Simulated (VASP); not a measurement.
# CdI3 (I4/mmm) in VASP: single point with PBEsol

Aim: the single point of CdI3 with PBEsol.

Program: VASP 6.6.1. These are calculated values, not measurements. Logs are shortened: lines on timing, memory, paths and dates and some standing lists are left out, and cuts for length are marked.

### Step 1. The cell of the first run

It takes space group I4/mmm (No. 139, tetragonal). The conventional cell has a = 4.798 Å, b = 4.798 Å, c = 17.993 Å, α = 90.00°, β = 90.00°, γ = 90.00°. Cd (site symmetry 4/mmm) has 4 I at 3.39 Å within 4.5 Å. I (site symmetry -4m2) has 4 I at 3.39 Å within 4.5 Å. Within 4.5 Å of I (site symmetry 4/mmm) lie 4 Cd at 3.39 Å.

### Step 2. Single point, PBEsol (Hg replaced by Cd, lengths x 1.013, strained)

Input file INCAR:

```
PREC = Accurate
ENCUT = 500
EDIFF = 1E-6
ISMEAR = 0
SIGMA = 0.1
LREAL = False
LASPH = True
NELM = 120
ALGO = Normal
ISIF = 2
LWAVE = False
LCHARG = False
GGA = PS
NBANDS = 24
GGA_COMPAT = False
```

Input file KPOINTS:

```
Automatic mesh
0
Gamma
  6 6 6
```

Input file POSCAR:

```
CdI3
1.0
   -2.3991566677      2.3991566677      8.9963619291
    2.3991566677     -2.3991566677      8.9963619291
    2.3991566677      2.3991566677     -8.9963619291
Cd I
1 3
Direct
    0.0000000000      0.0000000000      0.0000000000
    0.7500000000      0.2500000000      0.5000000000
    0.2500000000      0.7500000000      0.5000000000
    0.5000000000      0.5000000000      0.0000000000
```

Potentials or basis: VASP PAW PBE potentials, release 64 (Cd, I).

Run with:

```console
> cat potpaw_PBE.64/Cd/POTCAR potpaw_PBE.64/I/POTCAR > POTCAR
> mpirun -np 1 vasp_std > vasp.out
```

OUTCAR:

```text
PREC = Accurate
   ENCUT = 500
   EDIFF = 1E-6
   ISMEAR = 0
   LREAL = False
   LASPH = True
   NELM = 120
   ISIF = 2
   GGA = PS

 ion  position               nearest neighbor table
   1  0.000  0.000  0.000-   4 3.39   4 3.39   4 3.39   4 3.39
   2  0.750  0.250  0.500-   3 3.39   3 3.39   3 3.39   3 3.39
   3  0.250  0.750  0.500-   2 3.39   2 3.39   2 3.39   2 3.39
   4  0.500  0.500  0.000-   1 3.39   1 3.39   1 3.39   1 3.39

  LATTYP: Found a body centered tetragonal cell.
 ALAT       =     4.7983133354
 C/A-ratio  =     3.7498017742

  Lattice vectors:

 A1 = (  -2.3991566677,   2.3991566677,   8.9963619291)
 A2 = (   2.3991566677,  -2.3991566677,   8.9963619291)
 A3 = (   2.3991566677,   2.3991566677,  -8.9963619291)

Analysis of symmetry for initial positions (statically):
=====================================================================
 Subroutine PRICEL returns:
 Original cell was already a primitive cell.

 Routine SETGRP: Setting up the symmetry group for a
 body centered tetragonal supercell.

 Subroutine GETGRP returns: Found 16 space group operations
 (whereof 16 operations were pure point group operations)
 out of a pool of 16 trial point group operations.

The static configuration has the point symmetry D_4h.

Analysis of symmetry for dynamics (positions and initial velocities):
=====================================================================
 Subroutine PRICEL returns:
 Original cell was already a primitive cell.

 Routine SETGRP: Setting up the symmetry group for a
 body centered tetragonal supercell.

 Subroutine GETGRP returns: Found 16 space group operations
 (whereof 16 operations were pure point group operations)
 out of a pool of 16 trial point group operations.

The dynamic configuration has the point symmetry D_4h.

 Subroutine INISYM returns: Found 16 space group operations
 (whereof 16 operations are pure point group operations),
 and found     1 'primitive' translations

----------------------------------------------------------------------------------------

                                     Primitive cell

  volume of cell :     207.1305

  direct lattice vectors                    reciprocal lattice vectors
    -2.399156668  2.399156668  8.996361929     0.000000000  0.208406565  0.055578022
     2.399156668 -2.399156668  8.996361929     0.208406565  0.000000000  0.055578022
     2.399156668  2.399156668 -8.996361929     0.208406565  0.208406565  0.000000000

  length of vectors
     9.614906832  9.614906832  9.614906832     0.215690085  0.215690085  0.294731391

  position of ions in fractional coordinates (direct lattice)
     0.000000000  0.000000000  0.000000000
     0.750000000  0.250000000  0.500000000
     0.250000000  0.750000000  0.500000000
     0.500000000  0.500000000  0.000000000

  ion indices of the primitive-cell ions
   primitive index   ion index
                 1           1
                 2           2
                 3           3
                 4           4

----------------------------------------------------------------------------------------

 KPOINTS: Automatic mesh

Automatic generation of k-mesh.
 Grid dimensions read from file:
 generate k-points for:    6    6    6

 Generating k-lattice:

  Cartesian coordinates                     Fractional coordinates (reciprocal lattice)
     0.000000000  0.034734427  0.009263004     0.166666667 -0.000000000  0.000000000
     0.034734427  0.000000000  0.009263004    -0.000000000  0.166666667  0.000000000
     0.034734427  0.034734427  0.000000000     0.000000000  0.000000000  0.166666667

  Length of vectors
     0.035948348  0.035948348  0.049121898

  Shift w.r.t. Gamma in fractional coordinates (k-lattice)
     0.000000000  0.000000000  0.000000000

 Subroutine IBZKPT returns following result:
 ===========================================

 Found     30 irreducible k-points:

 Following reciprocal coordinates:
            Coordinates               Weight
  0.000000  0.000000  0.000000      1.000000
  0.166667  0.000000  0.000000      8.000000
  0.333333  0.000000  0.000000      8.000000
  0.500000  0.000000 -0.000000      4.000000
  0.166667  0.166667  0.000000      8.000000
  0.333333  0.166667  0.000000     16.000000
[... 16 lines left out ...]
 -0.333333 -0.333333  0.166667      8.000000
 -0.166667 -0.333333  0.166667      8.000000
 [... further k-points ...]
   k-points           NKPTS =     30   k-points in BZ     NKDIM =     30   number of bands    NBANDS=     24
   number of dos      NEDOS =    301   number of ions     NIONS =      4
   total plane-waves  NPLWV = 343000
   dimension x,y,z NGX =    70 NGY =   70 NGZ =   70
   dimension x,y,z NGXF=   140 NGYF=  140 NGZF=  140
   ions per type =               1   3
   NGX,Y,Z   is equivalent  to a cutoff of  12.10, 12.10, 12.10 a.u.
   NGXF,Y,Z  is equivalent  to a cutoff of  24.21, 24.21, 24.21 a.u.
 SYSTEM =  unknown system
   PREC   = accura    normal or accurate (medium, high low for compatibility)
   ISTART =      0    job   : 0-new  1-cont  2-samecut
   ICHARG =      2    charge: 1-file 2-atom 10-const
   ISPIN  =      1    spin polarized calculation?
   LNONCOLLINEAR =      F non collinear calculations
   LSORBIT =      F    spin-orbit coupling
   LASPH  =      T    aspherical Exc in radial PAW
   ENCUT  =  500.0 eV  36.75 Ry    6.06 a.u.  17.53 17.53 17.53*2*pi/ulx,y,z
   NELM   =    120;   NELMIN=  2; NELMDL= -5     # of ELM steps
   EDIFF  = 0.1E-05   stopping-criterion for ELM
   LREAL  =      F    real-space projection
   EDIFFG = 0.1E-04   stopping-criterion for IOM
   NSW    =      0    number of steps for IOM
   IBRION =     -1    ionic relax: 0-MD 1-quasi-New 2-CG
   NFREE  =      0    steps in history (QN), initial steepest desc. (CG)
   ISIF   =      2    stress and relaxation
   ISYM   =      2    0-nonsym 1-usesym 2-fastsym
   POTIM  = 0.5000    time-step for ionic-motion
   TEBEG  =    0.0;   TEEND  =   0.0 temperature during run
   PSTRESS=    0.0 pullay stress
   NELECT =      33.0000    total number of electrons
   NUPDOWN=      -1.0000    fix difference up-down
   EMIN   =  10.00;   EMAX   =-10.00  energy-range for DOS
   EFERMI =   0.00;   METHOD = LEGACY
   ISMEAR =     0;   SIGMA  =   0.10  broadening in eV -4-tet -1-fermi 0-gaus
   EFERMI_NEDOS =   21; number of points for ismear=-14 and -15
   IALGO  =     38    algorithm
   IMIX   =      4    mixing-type and parameters
     AMIX     =   0.40;   BMIX     =  1.00
     AMIX_MAG =   1.60;   BMIX_MAG =  1.00
  volume/ion in A,a.u.               =      51.78       349.45
  Fermi-wavevector in a.u.,A,eV,Ry     =   0.887493  1.677118 10.716537  0.787643
  Thomas-Fermi vector in A             =   2.008798
   LORBIT       =      0    0 simple, 1 ext, 2 COOP (PROOUT), +10 PAW based schemes
   GGA     = PS    functional components
   LHFCALC =     F    Hartree Fock is set to
   AEXX    =    0.0000 exact exchange contribution
   IVDW    =     0    specifies the selected vdW correction
   LEPSILON=     F    determine dielectric tensor
   LRPA    =     F    only Hartree local field effects (RPA)
 non-spin polarized calculation
 Gauss-broadening in eV      SIGMA  =   0.10
  energy-cutoff  :      500.00
  volume of cell :      207.13
 maximum number of plane-waves:      5301
   NGX = 35   NGY = 35   NGZ = 35

 number of electron      32.9999998 magnetization

 Free energy of the ion-electron system (eV)
  ---------------------------------------------------
  ext. energy  EPLUGINS =         0.00000000
  ---------------------------------------------------
  free energy    TOTEN  =        -5.87724911 eV

  energy without entropy =       -5.86053689  energy(sigma->0) =       -5.86889300

 E-fermi :   0.5595     XC(G=0):  -7.2039

 val. band max:        0.2993631067   @ k =   0.5000   0.5000   0.1667
 cond. band min:       0.5622636950   @ k =  -0.1667   0.1667   0.0000
 fundamental gap:      0.2629005883
 Fermi energy:         0.5595070691

 k-point     1 :       0.0000    0.0000    0.0000
  band No.  band energies     occupation
      1     -12.4724      2.00000
      2     -11.6660      2.00000
      3     -10.5844      2.00000
      4      -7.4501      2.00000
      5      -7.4498      2.00000
      6      -7.4489      2.00000
[... 16 lines left out ...]
     23       6.8412      0.00000
     24       6.8412      0.00000

 k-point     2 :       0.1667    0.0000    0.0000
  band No.  band energies     occupation
      1     -12.3680      2.00000
      2     -11.6395      2.00000
      3     -10.7405      2.00000
      4      -7.4629      2.00000
      5      -7.4613      2.00000
      6      -7.4526      2.00000
[... 16 lines left out ...]
     23       6.1087      0.00000
     24       6.9727      0.00000

 k-point     3 :       0.3333    0.0000    0.0000
  band No.  band energies     occupation
      1     -12.0705      2.00000
      2     -11.5849      2.00000
      3     -11.1389      2.00000
      4      -7.4915      2.00000
      5      -7.4888      2.00000
      6      -7.4598      2.00000
[... 16 lines left out ...]
     23       6.8420      0.00000
     24       7.5208      0.00000

 k-point     4 :       0.5000    0.0000   -0.0000
  band No.  band energies     occupation
      1     -11.6330      2.00000
      2     -11.6289      2.00000
      3     -11.5532      2.00000
      4      -7.5071      2.00000
      5      -7.5023      2.00000
      6      -7.4634      2.00000
[... 16 lines left out ...]
     23       7.1072      0.00000
     24       7.7907      0.00000

 k-point     5 :       0.1667    0.1667    0.0000
  band No.  band energies     occupation
      1     -12.2710      2.00000
      2     -11.6178      2.00000
      3     -10.8608      2.00000
      4      -7.4886      2.00000
      5      -7.4528      2.00000
      6      -7.4512      2.00000
[... 451 lines left out ...]
 k-point    22 :      -0.1667    0.5000    0.1667
  band No.  band energies     occupation
      1     -12.0698      2.00000
      2     -11.5857      2.00000
      3     -11.1388      2.00000
      4      -7.4916      2.00000
      5      -7.4888      2.00000
      6      -7.4598      2.00000
[... 16 lines left out ...]
     23       6.8201      0.00000
     24       7.6464      0.00000

 k-point    23 :      -0.3333   -0.3333    0.1667
  band No.  band energies     occupation
      1     -12.2704      2.00000
      2     -11.6186      2.00000
      3     -10.8608      2.00000
      4      -7.4886      2.00000
      5      -7.4528      2.00000
      6      -7.4512      2.00000
[... 16 lines left out ...]
     23       6.5333      0.00000
     24       7.3360      0.00000

 k-point    24 :      -0.1667   -0.3333    0.1667
  band No.  band energies     occupation
      1     -12.3676      2.00000
      2     -11.6402      2.00000
      3     -10.7405      2.00000
      4      -7.4631      2.00000
      5      -7.4613      2.00000
      6      -7.4526      2.00000
[... 16 lines left out ...]
     23       6.1275      0.00000
     24       7.0170      0.00000

 [... further k-points ...]
[... 5 lines left out ...]
  --------------------------------------------------------------------------------------
  -------------------------------------------------------------------------------------
  Total       -5.9715595     -5.9715595     -0.6823540      0.0000000      0.0000000      0.0000000
  in kB      -46.1906657    -46.1906657     -5.2780825      0.0000000      0.0000000      0.0000000
  external PRESSURE =     -32.5531379 kB  Pullay stress =       0.0000000 kB

 VOLUME and BASIS-vectors are now :
 -----------------------------------------------------------------------------
  energy-cutoff  :      500.00
  volume of cell :      207.13
      direct lattice vectors                 reciprocal lattice vectors
    -2.399156668  2.399156668  8.996361929     0.000000000  0.208406565  0.055578022
     2.399156668 -2.399156668  8.996361929     0.208406565  0.000000000  0.055578022
     2.399156668  2.399156668 -8.996361929     0.208406565  0.208406565  0.000000000

 POSITION                                       TOTAL-FORCE (eV/Angst)
 -----------------------------------------------------------------------------------
      0.00000      0.00000      0.00000         0.000000     -0.000000      0.000000
      0.00000      2.39916      4.49818        -0.000000      0.000000      0.000000
      2.39916      0.00000      4.49818        -0.000000     -0.000000     -0.000000
      0.00000      0.00000      8.99636         0.000000     -0.000000      0.000000
 -----------------------------------------------------------------------------------
    total drift:                               -0.000000     -0.000000     -0.000000

  FREE ENERGIE OF THE ION-ELECTRON SYSTEM (eV)
  ---------------------------------------------------
  free  energy   TOTEN  =        -5.8772491071 eV

  energy  without entropy=       -5.8605368924  energy(sigma->0) =       -5.86889300
```

Run time: 6.7 min. Hardware: 1 thread of Intel Xeon (Emerald Rapids), shared host; peak memory 0.71 GiB.

Results:

| Property | Result |
| --- | --- |
| Free energy | -5.8772 eV |
| Pressure | -3.3 GPa |
| Band gap on the k mesh | zero (an odd number of electrons rules out a gap without spin polarisation) |

Stress tensor (GPa, compression positive):
```
-4.62  0.00  0.00
 0.00 -4.62  0.00
 0.00  0.00 -0.53
```

Caveat: the cell differs from its parent crystal (Hg replaced by Cd, lengths x 1.013, strained); the cell stands under tension; the PAW data sets were made with another functional, which shifts forces and pressure a little; spin-orbit coupling is left out, which moves the levels of the heavy elements; an odd number of electrons without spin polarisation forces a metal; a magnetic or distorted state may lie lower.

The gap in the log of VASP goes by the Fermi energy; the results here count the filled bands.